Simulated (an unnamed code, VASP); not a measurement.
# Two plane-wave programs on Rh

INCAR

```
PREC = Accurate
ENCUT = 500
EDIFF = 1E-6
ISMEAR = 0
SIGMA = 0.15
LREAL = False
LASPH = True
NELM = 120
ALGO = Normal
ISIF = 2
LWAVE = False
LCHARG = False
GGA = PS
NBANDS = 22
GGA_COMPAT = False
```

File KPOINTS:

```
regular mesh
0
Gamma
  22 22 16
```

File POSCAR:

```
Rh
1.0
    0.0000000000     -1.8899965797     -1.8899965797
    0.0000000000      1.8899965797     -1.8899965797
    3.7799931594      0.0000000000      0.0000000000
Rh
2
Direct
    0.5198413057      0.4801586943      0.5000000000
   -0.0198413057      0.0198413057      0.0000000000
```

Input for the unnamed code:

```yaml
crystal:
  lattice:
    - [0.0, -1.8899965797, -1.8899965797]
    - [0.0, 1.8899965797, -1.8899965797]
    - [3.7799931594, 0.0, 0.0]
  atoms:
    - { symbol: Rh, position: [0.5198413057, 0.4801586943, 0.5] }
    - { symbol: Rh, position: [-0.0198413057, 0.0198413057, 0.0] }
basis:
  ecutwfc: 420
kpoints:
  mp_grid: { grid: [22, 22, 16] }
hamiltonian:
  xc: pbesol
scf:
  occupations: { method: gaussian, width: 0.15 }
output:
  forces: true
  stress: true
  eigenvalues: true
```

Change from the starting cell: mode 4 (190.4 1/cm) frozen in, largest displacement +0.075 Å.

Alike in both runs: task single point; functional PBEsol; k mesh 22 × 22 × 16; occupations gaussian, width 0.15 eV; no spin polarisation.

|  | VASP | unnamed code |
| --- | --- | --- |
| version | VASP 6.6.1 | unnamed code |
| potentials or method | VASP PAW PBE potentials, release 64 (Rh_pv) | scalar-relativistic, plane waves, PAW |
| plane-wave cutoff (eV) | 500 | 420 |
| valence electrons in the cell | 30 | 34 |

The unnamed code gave:

```
gap on the k mesh at the Fermi level (eV)                     : none
pressure (GPa)                                                : 1.8
traceless stress, the component that is largest in VASP (GPa) : -2.39
rms of the force components (eV/Å)                            : 0.606
```

Task: Estimate VASP's values.

Result: gap on the k mesh at the Fermi level (eV): none; pressure (GPa): 1.7; traceless stress, the component that is largest in VASP (GPa): -2.39; rms of the force components (eV/Å): 0.605.

VASP's potentials were made for PBE, not for PBEsol. Atom by atom the forces differ by 0.001 eV/Å (rms over components). A gap of «none» marks a metal or a gap that the smearing closes. VASP's potentials hold 30 valence electrons a cell and the unnamed code's 34, so a difference there can come from the potentials and not from the codes.

How long it took:

- unnamed code: 14 s of wall time on 2 threads of an Arm Neoverse V2, started by `dft run input.yaml --threads 2 --pin off --max-ram 5120MiB --backend cpu --events-out ev --progress --plain --runs-dir out`.

Each run was timed once on a shared host, so it is rough. A time includes anything else that the run computed. The unnamed code was a development build.
